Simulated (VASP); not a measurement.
# Al16O in VASP: further runs, part 2 of 2

VASP 6.6.1. The steps go on from the part before.

## 3. Single point, PBE

Contents of INCAR:

```
PREC = Accurate
ENCUT = 520
EDIFF = 1E-7
ISMEAR = 0
SIGMA = 0.1
LREAL = Auto
LASPH = T
NELM = 80
ALGO = Fast
ISIF = 2
LWAVE = F
LCHARG = F
LDIPOL = T
IDIPOL = 3
DIPOL = 0.5 0.5 0.319
GGA = PE
NBANDS = 41
```

Contents of KPOINTS:

```
regular mesh
0
Gamma
  5 4 1
```

Contents of POSCAR:

```
Al16O
1.0
    5.7135165838      0.0000000000      0.0000000000
    0.0000000000      8.0801326417      0.0000000000
    0.0000000000      0.0000000000     19.7432787023
Al O
16 1
Direct
    0.2500000000      0.2500000000      0.2026005944
    0.2500000000      0.7500000000      0.2026005944
    0.7500000000      0.2500000000      0.2026005944
    0.7500000000      0.7500000000      0.2026005944
    0.0000000000      0.0000000000      0.2749482104
    0.0000000000      0.5000000000      0.2749482104
    0.5000000000      0.0000000000      0.2749482104
    0.5000000000      0.5000000000      0.2749482104
    0.2500000000      0.2500000000      0.3495466405
    0.2500000000      0.7500000000      0.3495466405
    0.7500000000      0.2500000000      0.3495466405
    0.7500000000      0.7500000000      0.3495466405
    0.0000000000      0.0000000000      0.4175232912
    0.0000000000      0.5000000000      0.4175232912
    0.5000000000      0.0000000000      0.4175232912
    0.5000000000      0.5000000000      0.4175232912
    0.2500000000      0.1000000000      0.4514760299
```

Potentials or basis: VASP PAW PBE potentials, release 64 (Al, O).

Started as:

```sh
$ cat potpaw_PBE.64/Al/POTCAR potpaw_PBE.64/O/POTCAR > POTCAR
$ mpirun -np 1 vasp_std > vasp.out
```

OUTCAR:

```text
PREC = Accurate
   ENCUT = 520
   EDIFF = 1E-7
   ISMEAR = 0
   LREAL = Auto
   LASPH = T
   NELM = 80
   ISIF = 2
   GGA = PE

 ion  position               nearest neighbor table
   1  0.250  0.250  0.203-   3 2.86   3 2.86   6 2.86   7 2.86   8 2.86   5 2.86   9 2.90
   2  0.250  0.750  0.203-   4 2.86   4 2.86   6 2.86   7 2.86   8 2.86   5 2.86  10 2.90
   3  0.750  0.250  0.203-   1 2.86   1 2.86   6 2.86   7 2.86   8 2.86   5 2.86  11 2.90
   4  0.750  0.750  0.203-   2 2.86   2 2.86   6 2.86   7 2.86   8 2.86   5 2.86  12 2.90
   5  0.000  0.000  0.275-  13 2.81   7 2.86   7 2.86   4 2.86   1 2.86   2 2.86   3 2.86  11 2.88
                            12 2.88   9 2.88  10 2.88
   6  0.000  0.500  0.275-  14 2.81   8 2.86   8 2.86   4 2.86   1 2.86   2 2.86   3 2.86  11 2.88
                            12 2.88   9 2.88  10 2.88
   7  0.500  0.000  0.275-  15 2.81   5 2.86   5 2.86   4 2.86   1 2.86   2 2.86   3 2.86  11 2.88
                            12 2.88   9 2.88  10 2.88
   8  0.500  0.500  0.275-  16 2.81   6 2.86   6 2.86   4 2.86   1 2.86   2 2.86   3 2.86  11 2.88
                            12 2.88   9 2.88  10 2.88
   9  0.250  0.250  0.350-  17 2.35  14 2.81  15 2.81  16 2.81  13 2.81  11 2.86  11 2.86   8 2.88
[... 605 lines left out ...]
 [bands above 39 left out]

------------------------ aborting loop because EDIFF is reached ----------------------------------------

 vacuum level on the upper side and lower side of the slab       (xc-potential included)        -0.009        -0.073

  FORCE on cell =-STRESS in cart. coord.  units (eV):
  Direction    XX          YY          ZZ          XY          YZ          ZX
  --------------------------------------------------------------------------------------
  -------------------------------------------------------------------------------------
  Total      -11.8665310     -2.2154541     -1.8849474      0.0000000     -0.4516660      0.0000000
  in kB      -20.8589816     -3.8943239     -3.3133596      0.0000000     -0.7939383      0.0000000
  external PRESSURE =      -9.3555550 kB  Pullay stress =       0.0000000 kB

 VOLUME and BASIS-vectors are now :
 -----------------------------------------------------------------------------
  energy-cutoff  :      520.00
  volume of cell :      911.47
      direct lattice vectors                 reciprocal lattice vectors
     5.713516584  0.000000000  0.000000000     0.175023558  0.000000000  0.000000000
     0.000000000  8.080132642  0.000000000     0.000000000  0.123760345  0.000000000
     0.000000000  0.000000000 19.743278702     0.000000000  0.000000000  0.050650149

 POSITION                                       TOTAL-FORCE (eV/Angst)
 -----------------------------------------------------------------------------------
      1.42838      2.02003      4.00000         0.000000      0.009906      0.194884
      1.42838      6.06010      4.00000         0.000000     -0.033555      0.219739
      4.28514      2.02003      4.00000         0.000000      0.012754      0.215202
      4.28514      6.06010      4.00000         0.000000     -0.092700      0.242368
      0.00000      0.00000      5.42838        -0.035964      0.133110     -0.088981
      0.00000      4.04007      5.42838        -0.052610      0.081068     -0.258868
[... 9 lines left out ...]
      2.85676      4.04007      8.24328        -0.004979      0.056170     -0.029663
      1.42838      0.80801      8.91362         0.000000      0.028486     -0.005858
 -----------------------------------------------------------------------------------
    total drift:                               -0.000000     -0.000575      0.002747

  FREE ENERGIE OF THE ION-ELECTRON SYSTEM (eV)
  ---------------------------------------------------
  free  energy   TOTEN  =       -63.2553995673 eV

  energy  without entropy=      -63.2182482317  energy(sigma->0) =      -63.23682390

 vacuum level on the upper side and lower side of the slab         3.643         3.586
```

OSZICAR:

```text
N       E                     dE             d eps       ncg     rms          rms(c)
DAV:   1     0.242897507117E+03    0.24290E+03   -0.16200E+04   738   0.924E+02
DAV:   2    -0.282446751771E+02   -0.27114E+03   -0.25894E+03  1011   0.167E+02
DAV:   3    -0.665321825463E+02   -0.38288E+02   -0.37447E+02  1075   0.573E+01
[... 19 lines left out ...]
RMM:  23    -0.632553984660E+02   -0.20024E-05   -0.39458E-07   713   0.180E-03    0.516E-04
RMM:  24    -0.632553992294E+02   -0.76344E-06   -0.12096E-07   651   0.112E-03    0.253E-04
RMM:  25    -0.632553994124E+02   -0.18298E-06   -0.48639E-08   600   0.823E-04    0.125E-04
RMM:  26    -0.632553995147E+02   -0.10234E-06   -0.18908E-08   524   0.567E-04    0.557E-05
RMM:  27    -0.632553995673E+02   -0.52509E-07   -0.99968E-09   457   0.450E-04
   1 F= -.63255400E+02 E0= -.63236824E+02  d E =-.371513E-01
```

stdout:

```text
POSCAR found type information on POSCAR AlO
 POSCAR found :  2 types and      17 ions
 scaLAPACK will be used
 LDA part: xc-table for (Slater+PW92), standard interpolation
 POSCAR, INCAR and KPOINTS ok, starting setup
 FFT: planning ... GRIDC
 FFT: planning ... GRID_SOFT
 FFT: planning ... GRID
 WAVECAR not read
 entering main loop
```

It took 8 min on 1 thread of Oxide Virtual Turin-like, shared host; peak memory 0.8 GiB.

What came out:

```
Free energy            : -63.2554 eV
Largest force          : 1.027 eV/Å
Band gap on the k mesh : zero (bands 27 and 28 overlap by 0.75 eV)
```

Forces on the atoms (eV/Å):
```
Al   0.000  0.010  0.195
Al   0.000 -0.034  0.220
Al   0.000  0.013  0.215
Al   0.000 -0.093  0.242
Al  -0.036  0.133 -0.089
Al  -0.053  0.081 -0.259
Al   0.036  0.133 -0.089
Al   0.053  0.081 -0.259
Al   0.000 -0.006  0.258
Al   0.000 -0.073 -0.072
Al   0.000 -0.116 -0.141
Al   0.000 -0.026  0.058
Al  -1.014 -0.123 -0.107
Al   0.005  0.056 -0.030
Al   1.014 -0.123 -0.107
Al  -0.005  0.056 -0.030
O    0.000  0.028 -0.006
```

Levels at points of the mesh, in eV from the Fermi level:
```tsv
k point	band 24	band 25	band 26	band 27	band 28	band 29	band 30	band 31
(0.00, 0.00, 0.00)	-1.27	-0.73	-0.59	-0.46	-0.42	0.16	0.43	0.80
(0.00, 0.50, 0.00)	-0.95	-0.87	-0.84	-0.61	-0.55	0.25	0.27	0.93
```

## 4. Single point, PBE

Contents of INCAR:

```
PREC = Accurate ; ENCUT = 520
EDIFF = 1E-7 ; ISMEAR = 0
SIGMA = 0.1 ; LREAL = Auto
LASPH = True ; NELM = 60
ALGO = Fast ; ISIF = 2
LWAVE = False ; LCHARG = False
LDIPOL = True ; IDIPOL = 3
DIPOL = 0.5 0.5 0.319 ; GGA = PE
NBANDS = 41
```

Contents of KPOINTS:

```
Automatic mesh
0
Gamma
  5 4 1
```

Edit POSCAR of step 3 so:

```diff
@@ -24,2 +24,2 @@
     0.5000000000      0.5000000000      0.4175232912
-    0.2500000000      0.1000000000      0.4514760299
+    0.1666666667      0.2500000000      0.4364290303
```

Potentials or basis: VASP PAW PBE potentials, release 64 (Al, O).

Started as:

```sh
$ cat potpaw_PBE.64/Al/POTCAR potpaw_PBE.64/O/POTCAR > POTCAR
$ mpirun -np 1 vasp_std > vasp.out
```

OUTCAR:

```text
PREC = Accurate
   ENCUT = 520
   EDIFF = 1E-7
   ISMEAR = 0
   LREAL = Auto
   LASPH = True
   NELM = 60
   ISIF = 2
   GGA = PE

 ion  position               nearest neighbor table
   1  0.250  0.250  0.203-   3 2.86   3 2.86   6 2.86   7 2.86   8 2.86   5 2.86   9 2.90
   2  0.250  0.750  0.203-   4 2.86   4 2.86   6 2.86   7 2.86   8 2.86   5 2.86  10 2.90
   3  0.750  0.250  0.203-   1 2.86   1 2.86   6 2.86   7 2.86   8 2.86   5 2.86  11 2.90
   4  0.750  0.750  0.203-   2 2.86   2 2.86   6 2.86   7 2.86   8 2.86   5 2.86  12 2.90
   5  0.000  0.000  0.275-  13 2.81   7 2.86   7 2.86   4 2.86   1 2.86   2 2.86   3 2.86  11 2.88
                            12 2.88   9 2.88  10 2.88
   6  0.000  0.500  0.275-  14 2.81   8 2.86   8 2.86   4 2.86   1 2.86   2 2.86   3 2.86  11 2.88
                            12 2.88   9 2.88  10 2.88
   7  0.500  0.000  0.275-  15 2.81   5 2.86   5 2.86   4 2.86   1 2.86   2 2.86   3 2.86  11 2.88
                            12 2.88   9 2.88  10 2.88
   8  0.500  0.500  0.275-  16 2.81   6 2.86   6 2.86   4 2.86   1 2.86   2 2.86   3 2.86  11 2.88
                            12 2.88   9 2.88  10 2.88
   9  0.250  0.250  0.350-  17 1.78  14 2.81  15 2.81  16 2.81  13 2.81  11 2.86  11 2.86   8 2.88
                             5 2.88   6 2.88   7 2.88   1 2.90
[... 604 lines left out ...]
 [bands above 39 left out]

------------------------ aborting loop because EDIFF is reached ----------------------------------------

 vacuum level on the upper side and lower side of the slab       (xc-potential included)         0.033        -0.097

  FORCE on cell =-STRESS in cart. coord.  units (eV):
  Direction    XX          YY          ZZ          XY          YZ          ZX
  --------------------------------------------------------------------------------------
  -------------------------------------------------------------------------------------
  Total      -12.4095173     -5.8051883     -1.0264720      0.0000000      0.0000000      0.0965478
  in kB      -21.8134427    -10.2043568     -1.8043319      0.0000000      0.0000000      0.1697116
  external PRESSURE =     -11.2740438 kB  Pullay stress =       0.0000000 kB

 VOLUME and BASIS-vectors are now :
 -----------------------------------------------------------------------------
  energy-cutoff  :      520.00
  volume of cell :      911.47
      direct lattice vectors                 reciprocal lattice vectors
     5.713516584  0.000000000  0.000000000     0.175023558  0.000000000  0.000000000
     0.000000000  8.080132642  0.000000000     0.000000000  0.123760345  0.000000000
     0.000000000  0.000000000 19.743278702     0.000000000  0.000000000  0.050650149

 POSITION                                       TOTAL-FORCE (eV/Angst)
 -----------------------------------------------------------------------------------
      1.42838      2.02003      4.00000         0.071428      0.000000      0.265560
      1.42838      6.06010      4.00000         0.047742      0.000000      0.281367
      4.28514      2.02003      4.00000        -0.080206      0.000000      0.132634
      4.28514      6.06010      4.00000         0.025762      0.000000      0.184505
      0.00000      0.00000      5.42838        -0.028542      0.094767     -0.055921
      0.00000      4.04007      5.42838        -0.028542     -0.094767     -0.055921
[... 9 lines left out ...]
      2.85676      4.04007      8.24328         0.393411      0.244028      0.055068
      0.95225      2.02003      8.61654        -0.809528      0.000000      0.037385
 -----------------------------------------------------------------------------------
    total drift:                                0.000314     -0.000000     -0.001203

  FREE ENERGIE OF THE ION-ELECTRON SYSTEM (eV)
  ---------------------------------------------------
  free  energy   TOTEN  =       -62.1645391925 eV

  energy  without entropy=      -62.1329989184  energy(sigma->0) =      -62.14876906

 vacuum level on the upper side and lower side of the slab         3.703         3.568
```

OSZICAR:

```text
N       E                     dE             d eps       ncg     rms          rms(c)
DAV:   1     0.241561814217E+03    0.24156E+03   -0.16146E+04   738   0.924E+02
DAV:   2    -0.277049252806E+02   -0.26927E+03   -0.25773E+03  1035   0.165E+02
DAV:   3    -0.650492124075E+02   -0.37344E+02   -0.36198E+02  1108   0.556E+01
[... 19 lines left out ...]
RMM:  23    -0.621645358649E+02   -0.67514E-05   -0.83559E-07   753   0.248E-03    0.895E-04
RMM:  24    -0.621645382407E+02   -0.23758E-05   -0.44643E-07   717   0.185E-03    0.903E-04
RMM:  25    -0.621645389554E+02   -0.71469E-06   -0.94704E-08   628   0.102E-03    0.658E-04
RMM:  26    -0.621645391055E+02   -0.15011E-06   -0.38158E-08   559   0.792E-04    0.357E-04
RMM:  27    -0.621645391925E+02   -0.87005E-07   -0.21205E-08   527   0.605E-04
   1 F= -.62164539E+02 E0= -.62148769E+02  d E =-.315403E-01
```

Wall time 8 min (1 thread of Oxide Virtual Turin-like, shared host); peak memory 0.8 GiB.

What came out:

| Property | Result |
| --- | --- |
| Free energy | -62.1645 eV |
| Largest force | 0.878 eV/Å |
| Band gap on the k mesh | zero (bands 27 and 28 overlap by 0.48 eV) |

Forces on the atoms (eV/Å):
```
Al   0.071  0.000  0.266
Al   0.048  0.000  0.281
Al  -0.080  0.000  0.133
Al   0.026  0.000  0.185
Al  -0.029  0.095 -0.056
Al  -0.029 -0.095 -0.056
Al  -0.037  0.031 -0.094
Al  -0.037 -0.031 -0.094
Al   0.317  0.000 -0.819
Al  -0.017  0.000  0.127
Al  -0.456  0.000 -0.474
Al  -0.070  0.000 -0.154
Al   0.158  0.624  0.305
Al   0.158 -0.624  0.305
Al   0.393 -0.244  0.055
Al   0.393  0.244  0.055
O   -0.810  0.000  0.037
```

## 5. Single point, PBE

Contents of INCAR:

```
SYSTEM = Al16O
PREC     = Accurate       ! precision mode
ENCUT    = 520            ! plane-wave cutoff, eV
EDIFF    = 1E-7           ! SCF threshold, eV
ISMEAR   = 0              ! smearing method
SIGMA    = 0.1            ! smearing width, eV
LREAL    = Auto         
LASPH    = .True.         ! aspherical terms in the spheres
NELM     = 60             ! most SCF steps
ALGO     = Fast           ! electronic algorithm
ISIF     = 2              ! what is computed and relaxed
LWAVE    = .False.        ! write WAVECAR
LCHARG   = .False.        ! write CHGCAR
LDIPOL   = .True.       
IDIPOL   = 3            
DIPOL    = 0.5 0.5 0.319
GGA      = PE             ! functional
NBANDS   = 41             ! bands
```

Contents of KPOINTS:

```
Automatic mesh
0
Gamma
  5 4 1
  0 0 0
```

Edit POSCAR of step 4 so:

```diff
@@ -24,2 +24,2 @@
     0.5000000000      0.5000000000      0.4175232912
-    0.1666666667      0.2500000000      0.4364290303
+    0.2500000000      0.2000000000      0.4375560698
```

Started as:

```sh
$ cat potpaw_PBE.64/Al/POTCAR potpaw_PBE.64/O/POTCAR > POTCAR
$ mpirun -np 1 vasp_std > vasp.out
```

It took 9.1 min on 1 thread of Oxide Virtual Turin-like, shared host; peak memory 0.8 GiB.

The run converged. Its results:

```yaml
Free_energy: -62.4201 eV
Largest_force: 2.061 eV/Å
Band_gap_on_the_k_mesh: zero (bands 27 and 28 overlap by 0.54 eV)
```

Forces on the atoms (eV/Å):
```
Al   0.000 -0.075  0.254
Al   0.000 -0.003  0.251
Al   0.000  0.030  0.126
Al   0.000 -0.051  0.187
Al   0.022  0.072 -0.058
Al  -0.061 -0.023 -0.134
Al  -0.022  0.072 -0.058
Al   0.061 -0.023 -0.134
Al   0.000  0.238 -0.732
Al   0.000  0.253  0.227
Al   0.000  0.042 -0.438
Al   0.000 -0.106 -0.160
Al   0.112  0.604  0.271
Al  -0.161  0.212  0.038
Al  -0.112  0.604  0.271
Al   0.161  0.212  0.038
O    0.000 -2.060  0.050
```

Levels at points of the mesh, in eV from the Fermi level:
| k point | band 23 | band 24 | band 25 | band 26 | band 27 | band 28 | band 29 | band 30 | band 31 | band 32 |
| --- | --- | --- | --- | --- | --- | --- | --- | --- | --- | --- |
| (0.00, 0.00, 0.00) | -1.25 | -1.17 | -0.82 | -0.64 | -0.47 | -0.14 | 0.20 | 0.49 | 0.91 | 1.34 |
| (0.00, 0.50, 0.00) | -1.01 | -0.90 | -0.86 | -0.66 | -0.57 | -0.28 | 0.31 | 0.33 | 0.60 | 0.88 |

## 6. Relaxation of the atoms, PBE

Contents of INCAR:

```
SYSTEM = Al16O
PREC = Accurate
ENCUT = 520
EDIFF = 1E-6
ISMEAR = 0
SIGMA = 0.1
LREAL = Auto
LASPH = .TRUE.
NELM = 100
ALGO = Fast
ISIF = 2
LWAVE = .FALSE.
LCHARG = .FALSE.
LDIPOL = .TRUE.
IDIPOL = 3
DIPOL = 0.5 0.5 0.319
GGA = PE
IBRION = 2
NSW = 36
EDIFFG = -0.025
KPAR = 4
```

Contents of KPOINTS:

```
regular mesh
0
G
  5 4 1
  0 0 0
```

Contents of POSCAR:

```
Al16O
1.0
    5.7135165838      0.0000000000      0.0000000000
    0.0000000000      8.0801326417      0.0000000000
    0.0000000000      0.0000000000     19.7432787023
Al O
16 1
Selective dynamics
Direct
    0.2500000000      0.2500000000      0.2026005944  F F F
    0.2500000000      0.7500000000      0.2026005944  F F F
    0.7500000000      0.2500000000      0.2026005944  F F F
    0.7500000000      0.7500000000      0.2026005944  F F F
    0.0000000000      0.0000000000      0.2749482104  F F F
    0.0000000000      0.5000000000      0.2749482104  F F F
    0.5000000000      0.0000000000      0.2749482104  F F F
    0.5000000000      0.5000000000      0.2749482104  F F F
    0.2500000000      0.2500000000      0.3495466405  F F F
    0.2500000000      0.7500000000      0.3495466405  F F F
    0.7500000000      0.2500000000      0.3495466405  F F F
    0.7500000000      0.7500000000      0.3495466405  F F F
    0.0000000000      0.0000000000      0.4175232912  F F F
    0.0000000000      0.5000000000      0.4175232912  F F F
    0.5000000000      0.0000000000      0.4175232912  F F F
    0.5000000000      0.5000000000      0.4175232912  F F F
    0.2500000000      0.1000000000      0.4474121813  F F T
```

Potentials or basis: VASP PAW PBE potentials, release 64 (Al, O).

Started as:

```sh
$ cat potpaw_PBE.64/Al/POTCAR potpaw_PBE.64/O/POTCAR > POTCAR
$ mpirun -np 4 vasp_std > vasp.out
```

Run time: 9.4 min. Hardware: 4 MPI ranks of Oxide Virtual Turin-like, shared host; peak memory 0.95 GiB.

The run converged. Its results:

- Free energy: -63.2554 eV
- Energy gained by relaxing: 1.1 meV/atom
- Ionic steps: 4
- Band gap on the k mesh: zero (bands 27 and 28 overlap by 0.75 eV)

The path:
| step | energy change (eV) | largest force on free atoms (eV/Å) | pressure (GPa) |
| --- | --- | --- | --- |
| 1 | 0.0000 | 0.4744 | -0.80 |
| 2 | -0.0094 | 0.3410 | -0.84 |
| 3 | -0.0188 | 0.0549 | -0.92 |
| 4 | -0.0190 | 0.0028 | -0.94 |

Final structure:
```
Al O
1.0
     5.71352    0.00000    0.00000
     0.00000    8.08013    0.00000
     0.00000    0.00000   19.74328
Al O
16 1
Direct
  0.25000 0.25000 0.20260
  0.25000 0.75000 0.20260
  0.75000 0.25000 0.20260
  0.75000 0.75000 0.20260
  0.00000 0.00000 0.27495
  0.00000 0.50000 0.27495
  0.50000 0.00000 0.27495
  0.50000 0.50000 0.27495
  0.25000 0.25000 0.34955
  0.25000 0.75000 0.34955
  0.75000 0.25000 0.34955
  0.75000 0.75000 0.34955
  0.00000 0.00000 0.41752
  0.00000 0.50000 0.41752
  0.50000 0.00000 0.41752
  0.50000 0.50000 0.41752
  0.25000 0.10000 0.45144
```

Levels at points of the mesh, in eV from the Fermi level:
| k point | band 25 | band 26 | band 27 | band 28 | band 29 | band 30 |
| --- | --- | --- | --- | --- | --- | --- |
| (0.00, 0.00, 0.00) | -0.73 | -0.59 | -0.46 | -0.42 | 0.16 | 0.43 |
| (0.00, 0.50, 0.00) | -0.87 | -0.84 | -0.61 | -0.55 | 0.25 | 0.27 |

## 7. Overview

| task | cell | atoms held along some axes (from 0) | gap on the mesh (eV) | largest force (eV/Å) |
| --- | --- | --- | --- | --- |
| single point | as given, atomic positions A | - | none | 0.87 |
| single point | as given, atomic positions B | - | none | 1.03 |
| single point | as given, atomic positions C | - | none | 0.88 |
| single point | as given, atomic positions D | - | none | 2.06 |
| relaxation of the atoms | atoms relaxed, atomic positions E | atom 16 along a and b | none | - |

Alike in all rows: level PBE; potentials or basis VASP PAW PBE potentials, release 64 (Al, O); no spin polarisation; k mesh 5 × 4 × 1; cutoff (eV) 520; smearing gaussian 0.1 eV.

Absolute energies hang on the potentials; compare differences alone.
